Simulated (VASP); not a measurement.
# MgZrH4 in VASP: notebook

MgZrH4 is run at these levels: PBE; tasks: relaxation of cell and atoms, single point.

All numbers are computed with VASP 6.6.1; they aren't measurements. Logs are shortened: lines on timing, memory, paths and dates and some standing lists are left out, and cuts for length are marked.

### Step 1. The cell of the first run

Symmetry: P4/mmm, No. 123, tetragonal system. Conventional cell: a = 4.020 Å, b = 4.020 Å, c = 4.564 Å, α = 90.00°, β = 90.00°, γ = 90.00°. Within 2.1 Å of Mg (site symmetry 4/mmm) lie 4 H at 1.55 Å. Zr (site symmetry 4/mmm) has 2 Mg at 2.28 Å and 8 H at 2.76 Å within 3.0 Å. H (site symmetry m2m) has 1 H at 0.93 Å within 1.3 Å.

The cell was generated, and may not be a known phase.

### Step 2. Relaxation of cell and atoms, PBE

INCAR

```
SYSTEM = MgZrH4
  PREC = Accurate
  ENCUT = 600
  EDIFF = 1E-7
  ISMEAR = 0
  SIGMA = 0.15
  LREAL = .False.
  LASPH = .True.
  NELM = 120
  ALGO = Normal
  ISIF = 3
  LWAVE = .False.
  LCHARG = .False.
  GGA = PE
  IBRION = 2
  NSW = 36
  EDIFFG = -0.08
  GGA_COMPAT = .False.
  NELMIN = 4
```

KPOINTS

```
Automatic mesh
0
Gamma
  3 3 3
  0 0 0
```

POSCAR

```
MgZrH4
1.0
    4.0204662800      0.0000000000      0.0000000000
    0.0000000000      4.0204662800      0.0000000000
    0.0000000000      0.0000000000      4.5641775100
Mg Zr H
1 1 4
Direct
    0.0000000000      0.0000000000      0.0000000000
    0.0000000000      0.0000000000      0.5000000000
    0.6154902700      0.0000000000      0.0000000000
    0.3845097300      0.0000000000      0.0000000000
    0.0000000000      0.6154902700      0.0000000000
    0.0000000000      0.3845097300      0.0000000000
```

Potentials or basis: VASP PAW PBE potentials, release 64 (Mg, Zr_sv, H).

The run is started by

```console
$ cat potpaw_PBE.64/Mg/POTCAR potpaw_PBE.64/Zr_sv/POTCAR potpaw_PBE.64/H/POTCAR > POTCAR
$ mpirun -np 1 vasp_std > vasp.out
```

OUTCAR:

```text
SYSTEM = MgZrH4
   PREC = Accurate
   ENCUT = 600
   EDIFF = 1E-7
   ISMEAR = 0
   LREAL = .False.
   LASPH = .True.
   NELM = 120
   ISIF = 3
   GGA = PE
   IBRION = 2
   NSW = 36
   EDIFFG = -0.08
   NELMIN = 4

 ion  position               nearest neighbor table
   1  0.000  0.000  0.000-   3 1.55   4 1.55   5 1.55   6 1.55   2 2.28   2 2.28
   2  0.000  0.000  0.500-   1 2.28   1 2.28
   3  0.615  0.000  0.000-   1 1.55
   4  0.385  0.000  0.000-   1 1.55
   5  0.000  0.615  0.000-   1 1.55
   6  0.000  0.385  0.000-   1 1.55

  LATTYP: Found a simple tetragonal cell.
 ALAT       =     4.0204662800
 C/A-ratio  =     1.1352358637

  Lattice vectors:

 A1 = (   4.0204662800,   0.0000000000,   0.0000000000)
 A2 = (   0.0000000000,   4.0204662800,   0.0000000000)
 A3 = (   0.0000000000,   0.0000000000,   4.5641775100)

Analysis of symmetry for initial positions (statically):
=====================================================================
 Subroutine PRICEL returns:
 Original cell was already a primitive cell.

 Routine SETGRP: Setting up the symmetry group for a
 simple tetragonal supercell.

 Subroutine GETGRP returns: Found 16 space group operations
 (whereof 16 operations were pure point group operations)
 out of a pool of 16 trial point group operations.

The static configuration has the point symmetry D_4h.

Analysis of symmetry for dynamics (positions and initial velocities):
=====================================================================
 Subroutine PRICEL returns:
 Original cell was already a primitive cell.

 Routine SETGRP: Setting up the symmetry group for a
 simple tetragonal supercell.

 Subroutine GETGRP returns: Found 16 space group operations
 (whereof 16 operations were pure point group operations)
 out of a pool of 16 trial point group operations.

The dynamic configuration has the point symmetry D_4h.

 Subroutine INISYM returns: Found 16 space group operations
 (whereof 16 operations are pure point group operations),
 and found     1 'primitive' translations

----------------------------------------------------------------------------------------

                                     Primitive cell

  volume of cell :      73.7760

[... 80 lines left out ...]
   NSW    =     36    number of steps for IOM
   IBRION =      2    ionic relax: 0-MD 1-quasi-New 2-CG
   NFREE  =      1    steps in history (QN), initial steepest desc. (CG)
   ISIF   =      3    stress and relaxation
   ISYM   =      2    0-nonsym 1-usesym 2-fastsym
   POTIM  = 0.5000    time-step for ionic-motion
   TEBEG  =    0.0;   TEEND  =   0.0 temperature during run
   PSTRESS=    0.0 pullay stress
   NELECT =      18.0000    total number of electrons
   NUPDOWN=      -1.0000    fix difference up-down
   EMIN   =  10.00;   EMAX   =-10.00  energy-range for DOS
   EFERMI =   0.00;   METHOD = LEGACY
   ISMEAR =     0;   SIGMA  =   0.15  broadening in eV -4-tet -1-fermi 0-gaus
   EFERMI_NEDOS =   21; number of points for ismear=-14 and -15
   IALGO  =     38    algorithm
   IMIX   =      4    mixing-type and parameters
     AMIX     =   0.40;   BMIX     =  1.00
     AMIX_MAG =   1.60;   BMIX_MAG =  1.00
  volume/ion in A,a.u.               =      12.30        82.98
  Fermi-wavevector in a.u.,A,eV,Ry     =   1.022964  1.933123 14.237902  1.046456
  Thomas-Fermi vector in A             =   2.156672
   LORBIT       =      0    0 simple, 1 ext, 2 COOP (PROOUT), +10 PAW based schemes
   GGA     = PE    functional components
   LHFCALC =     F    Hartree Fock is set to
   AEXX    =    0.0000 exact exchange contribution
   IVDW    =     0    specifies the selected vdW correction
   LEPSILON=     F    determine dielectric tensor
   LRPA    =     F    only Hartree local field effects (RPA)
 conjugate gradient relaxation of ions
 non-spin polarized calculation
 Gauss-broadening in eV      SIGMA  =   0.15
  energy-cutoff  :      600.00
  volume of cell :       73.78
 maximum number of plane-waves:      2470
   NGX = 17   NGY = 17   NGZ = 19

--------------------------------------- Ionic step        1  -------------------------------------------

 number of electron      18.0000001 magnetization

 Free energy of the ion-electron system (eV)
  ---------------------------------------------------
  ext. energy  EPLUGINS =         0.00000000
  ---------------------------------------------------
  free energy    TOTEN  =       -12.58746168 eV

  energy without entropy =      -12.54011850  energy(sigma->0) =      -12.56379009

------------------------ aborting loop because EDIFF is reached ----------------------------------------

  FORCE on cell =-STRESS in cart. coord.  units (eV):
  Direction    XX          YY          ZZ          XY          YZ          ZX
  --------------------------------------------------------------------------------------
  -------------------------------------------------------------------------------------
  Total        7.7711474      7.7711474     18.3648655      0.0000000      0.0000000      0.0000000
  in kB      168.7642113    168.7642113    398.8255377      0.0000000      0.0000000      0.0000000
  external PRESSURE =     245.4513201 kB  Pullay stress =       0.0000000 kB
[... 101 lines left out ...]
  FREE ENERGIE OF THE ION-ELECTRON SYSTEM (eV)
  ---------------------------------------------------
  free  energy   TOTEN  =       -15.2542331812 eV

  energy  without entropy=      -15.1738926023  energy(sigma->0) =      -15.21406289

[... ionic steps 4 to 7 ...]

--------------------------------------- Ionic step        8  -------------------------------------------

 number of electron      18.0000008 magnetization

------------------------ aborting loop because EDIFF is reached ----------------------------------------
[... 75 lines left out ...]
--------------------------------------- Ionic step       10  -------------------------------------------

 number of electron      18.0000006 magnetization

 Free energy of the ion-electron system (eV)
  ---------------------------------------------------
  ext. energy  EPLUGINS =         0.00000000
  ---------------------------------------------------
  free energy    TOTEN  =       -16.65172633 eV

  energy without entropy =      -16.50421379  energy(sigma->0) =      -16.57797006

 E-fermi :   0.4882     XC(G=0):  -6.4566

 val. band max:        0.4714335355   @ k =   0.3333   0.0000   0.3333
 cond. band min:       0.5015077905   @ k =   0.3333   0.3333   0.0000
 fundamental gap:      0.0300742551
 Fermi energy:         0.4881790990

 k-point     1 :       0.0000    0.0000    0.0000
  band No.  band energies     occupation
      1     -49.7702      2.00000
      2     -27.8478      2.00000
      3     -27.8478      2.00000
      4     -27.5551      2.00000
      5      -8.4081      2.00000
      6      -6.9750      2.00000
      7      -1.2662      2.00000
      8      -0.1310      2.00000
      9       0.3751      1.71379
     10       0.8515      0.00061
     11       0.9494      0.00001
     12       0.9494      0.00001
     13       1.3740      0.00000
[... 111 lines left out ...]
  FREE ENERGIE OF THE ION-ELECTRON SYSTEM (eV)
  ---------------------------------------------------
  free  energy   TOTEN  =       -16.6517263268 eV

  energy  without entropy=      -16.5042137865  energy(sigma->0) =      -16.57797006

 reached required accuracy - stopping structural energy minimisation
```

It took 1.8 min on 1 thread of Intel Xeon 8481C, shared host; peak memory 0.19 GiB.

What came out:

* Free energy: -16.6517 eV
* Relaxed volume: 23.36 Å³/atom
* Relaxed cell: a = 4.809 Å, b = 4.809 Å, c = 6.060 Å, α = 90.00°, β = 90.00°, γ = 90.00°
* Space group after relaxing (to 0.1 Å): P4/mmm (No. 123)
* Energy gained by relaxing: 677.4 meV/atom
* Ionic steps: 10
* Pressure after relaxing: 0.2 GPa
* Largest force after relaxing: 0.022 eV/Å
* Band gap on the k mesh: zero (bands 9 and 10 overlap by 0.13 eV)

Forces in eV/Å, atoms in the order of the input:
```
Mg   0.000  0.000  0.000
Zr   0.000  0.000  0.000
H   -0.022  0.000  0.000
H    0.022  0.000  0.000
H    0.000 -0.022  0.000
H    0.000  0.022  0.000
```

Step by step:
| step | energy change (eV) | largest force (eV/Å) | pressure (GPa) | volume (Å³) |
| --- | --- | --- | --- | --- |
| 1 | 0.0000 | 3.1219 | 24.55 | 73.78 |
| 2 | -2.6147 | 4.6241 | 11.68 | 95.58 |
| 3 | -2.6668 | 3.2549 | 12.01 | 93.20 |
| 4 | -3.7635 | 1.6966 | 0.41 | 125.76 |
| 5 | -3.8045 | 1.2335 | 1.75 | 118.82 |
| 6 | -4.0163 | 0.4513 | 0.43 | 132.74 |
| 7 | -4.0388 | 0.0157 | 0.10 | 139.66 |
| 8 | -4.0388 | 0.0159 | 0.12 | 139.22 |
| 9 | -4.0462 | 0.0175 | 0.14 | 139.46 |
| 10 | -4.0643 | 0.0223 | 0.19 | 140.15 |

Final structure:
```yaml
crystal:
  lattice:
    - [4.80914, 0.00000, 0.00000]
    - [0.00000, 4.80914, 0.00000]
    - [0.00000, 0.00000, 6.05996]
  atoms:
    - { symbol: Mg, position: [0.00000, 0.00000, 0.00000] }
    - { symbol: Zr, position: [0.00000, 0.00000, 0.50000] }
    - { symbol: H, position: [0.58281, 0.00000, 0.00000] }
    - { symbol: H, position: [0.41719, 0.00000, 0.00000] }
    - { symbol: H, position: [0.00000, 0.58281, 0.00000] }
    - { symbol: H, position: [0.00000, 0.41719, 0.00000] }
```

Caveat: the k points lie up to 0.44 Å⁻¹ apart in the final cell; the volume moved by over 15 % at a fixed basis, so the end points are rough.

(Part 1 of 2 ends here.)

The gap in the log of VASP goes by the Fermi energy; the results here count the filled bands.